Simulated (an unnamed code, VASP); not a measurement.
Te4O in VASP and in the unnamed code

Contents of INCAR:

```
SYSTEM = Te4O
PREC = Accurate
ENCUT = 600
EDIFF = 1E-6
ISMEAR = 0
SIGMA = 0.1
LREAL = .FALSE.
LASPH = .TRUE.
NELM = 60
ALGO = Normal
ISIF = 3
LWAVE = .FALSE.
LCHARG = .FALSE.
GGA = PE
IBRION = 2
NSW = 90
EDIFFG = -0.04
```

The input KPOINTS:

```
Automatic mesh
0
G
  4 4 4
  0 0 0
```

The input POSCAR:

```
Te4O
1.0
    5.0834862100      0.0000000000      0.0000000000
    0.0000000000      5.0834862100      0.0000000000
    0.0000000000      0.0000000000      5.0834862100
Te O
4 1
Direct
    0.0000000000      0.5000000000      0.5000000000
    0.5000000000      0.5000000000      0.0000000000
    0.5000000000      0.0000000000      0.5000000000
    0.0000000000      0.0000000000      0.0000000000
    0.5000000000      0.5000000000      0.5000000000
```

Input for the unnamed code:

```yaml
crystal:
  lattice:
    - [5.08348621, 0.0, 0.0]
    - [0.0, 5.08348621, 0.0]
    - [0.0, 0.0, 5.08348621]
  atoms:
    - { symbol: Te, position: [0.0, 0.5, 0.5] }
    - { symbol: Te, position: [0.5, 0.5, 0.0] }
    - { symbol: Te, position: [0.5, 0.0, 0.5] }
    - { symbol: Te, position: [0.0, 0.0, 0.0] }
    - { symbol: O, position: [0.5, 0.5, 0.5] }
basis:
  ecutwfc: 420
kpoints:
  mp_grid: { grid: [4, 4, 4] }
hamiltonian:
  xc: pbe
scf:
  occupations: { method: gaussian, width: 0.1 }
  lower_state_search: "off"
output:
  forces: true
  stress: true
  eigenvalues: true
relax:
  adjacent_minimum: "off"
  f_tol: 0.04
  max_steps: 70
  cell: { stress_tol: 0.4 }
```

Change from the starting cell: species swapped into the Fe4N type (Pm-3m, No. 221).

Alike in both runs: task relaxation of cell and atoms; functional PBE; k mesh 4 × 4 × 4; occupations gaussian, width 0.1 eV; no spin polarisation.

```csv
,VASP,unnamed code
version,VASP 6.6.1,unnamed code
potentials or method,"VASP PAW PBE potentials, release 64 (Te, O)","scalar-relativistic, plane waves, PAW"
plane-wave cutoff (eV),600,420
valence electrons in the cell,30,70
```

|  | VASP | unnamed code | unnamed code less VASP |
| --- | --- | --- | --- |
| gap on the k mesh at the Fermi level, each at its own relaxed structure (eV) | none | none | - |
| relaxed volume (Å³/atom) | 24.04 | 24.17 | +0.131 |
| relaxed length of the cell vector where the two differ most in proportion (Å) | 4.935 | 4.944 | +0.0090 |

A gap of «none» marks a metal or a gap that the smearing closes. VASP's potentials hold 30 valence electrons a cell and the unnamed code's 70, so a difference there can come from the potentials and not from the codes.

Neither program's run includes spin-orbit coupling.

Run times:

|  | VASP | unnamed code |
| --- | --- | --- |
| wall time | not given | 19 s |
| run on | 1 core | 1 thread |
| processor | Intel Xeon Platinum 8488C (Sapphire Rapids) | Arm Neoverse V1 |
| launch command | `mpirun -np 1 vasp_std > vasp.out` | `dft run input.yaml --threads 1 --pin off --max-ram 2560MiB --backend cpu --events-out ev --progress --plain --runs-dir out` |

Each time is that of a single run on a host shared with other jobs, which can slow it. The unnamed code's time covers its whole relaxation, of 5 steps. The unnamed code was a development build.
